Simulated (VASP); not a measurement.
Set up this calculation in VASP 6.6.1, as the native input.

* Task: electric field gradients
* Functional: PBE
* Potentials or basis: VASP PAW PBE potentials, release 64 (Zn)
* Cutoff: 520 eV
* k mesh: 11 × 11 × 11
* Occupations: fermi-dirac, width 0.05 eV
* Spin: no spin polarisation
* Dipole correction: no
* Further INCAR settings: ALGO = Normal; EDIFF = 1e-08; NBANDS = 19

The structure of Zn lies in POSCAR:

```
Zn
1.0
    0.0000000000      2.9088992051      2.9088992051
    2.9088992051      0.0000000000      2.9088992051
    2.9088992051      2.9088992051      0.0000000000
Zn
2
Direct
    0.0137509062      0.0137509062     -0.0137509062
    0.2500000000      0.2500000000      0.2500000000
```

This cell differs from its parent crystal: atom 1 (Zn) moved by [0.0, 0.0, 0.08] A.

The input as run:

INCAR

```
SYSTEM = Zn
  PREC = Accurate
  ENCUT = 520
  EDIFF = 1E-8
  ISMEAR = -1
  SIGMA = 0.05
  LREAL = .FALSE.
  LASPH = .TRUE.
  NELM = 100
  ALGO = Normal
  ISIF = 2
  LWAVE = .FALSE.
  LCHARG = .FALSE.
  GGA = PE
  LEFG = .TRUE.
  NBANDS = 19
```

KPOINTS

```
regular mesh
0
G
  11 11 11
  0 0 0
```

Potentials or basis: VASP PAW PBE potentials, release 64 (Zn).

Command:

```bash
$ cat potpaw_PBE.64/Zn/POTCAR > POTCAR
$ mpirun -np 1 vasp_std > vasp.out
```

It gave:

* Pressure: 0.3 GPa
* Largest force: 0.236 eV/Å
* Band gap on the k mesh: zero (band 12 reaches 5.26 eV, above the bottom of band 13 at -0.40 eV)

Caveat: the cell differs from its parent crystal (atom 1 (Zn) moved by [0.0, 0.0, 0.08] A); without QUAD_EFG the Cq values of the log hold for a quadrupole moment of 1 mb, not for the nuclei.

Run time: 2 min on 1 thread of Intel Xeon 6975P-C (shared host), peak memory 0.29 GiB.
